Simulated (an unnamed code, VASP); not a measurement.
SiNi: VASP beside the unnamed code

```
Si Ni
1.0
     5.08783    0.00000    0.00000
     0.00000    3.35777    0.00000
     0.00000    0.00000    5.52783
Si Ni
4 4
Direct
  0.32143 0.78164 0.08656
  0.17857 0.21836 0.58656
  0.82143 0.78164 0.41344
  0.67857 0.21836 0.91344
  0.00930 0.28723 0.18739
  0.49070 0.71277 0.68739
  0.50930 0.28723 0.31261
  0.99070 0.71277 0.81261
```

Change from the starting cell: mode 4 (156.1 1/cm) frozen in, largest displacement +0.125 Å.

Alike in both runs: task single point; functional PBEsol; k mesh 8 × 12 × 8; occupations gaussian, width 0.15 eV; no spin polarisation.

|  | VASP | unnamed code |
| --- | --- | --- |
| version | VASP 6.6.1 | unnamed code |
| potentials or method | VASP PAW PBE potentials, release 64 (Si, Ni) | scalar-relativistic, plane waves, PAW |
| plane-wave cutoff (eV) | 520 | 420 |
| valence electrons in the cell | 56 | 88 |

|  | VASP | unnamed code | unnamed code less VASP |
| --- | --- | --- | --- |
| gap on the k mesh at the Fermi level (eV) | none | none | - |
| pressure (GPa) | 0.7 | 0.6 | -0.19 |
| traceless stress, the component that is largest in VASP (GPa) | -0.40 | -0.46 | -0.057 |
| rms of the force components (eV/Å) | 0.298 | 0.301 | +0.0034 |

VASP's potentials were made for PBE, not for PBEsol. Atom by atom the forces differ by 0.007 eV/Å (rms over components). A gap of «none» marks a metal or a gap that the smearing closes. VASP's potentials hold 56 valence electrons a cell and the unnamed code's 88, so a difference there can come from the potentials and not from the codes.

Cost of the runs:

|  | VASP | unnamed code |
| --- | --- | --- |
| wall time | not given | 22 s |
| run on | 1 core | 2 threads |
| processor | AMD EPYC 7R13 | Intel Xeon Platinum 8375C (Ice Lake) |
| launch command | `mpirun -np 1 vasp_std > vasp.out` | `dft run input.yaml --threads 2 --pin off --max-ram 5120MiB --backend cpu --events-out ev --progress --plain --runs-dir out` |

Each time is that of a single run on a host shared with other jobs, which can slow it. A run may also have computed things that aren't shown. The unnamed code was a development build. These times show the scale of the cost.
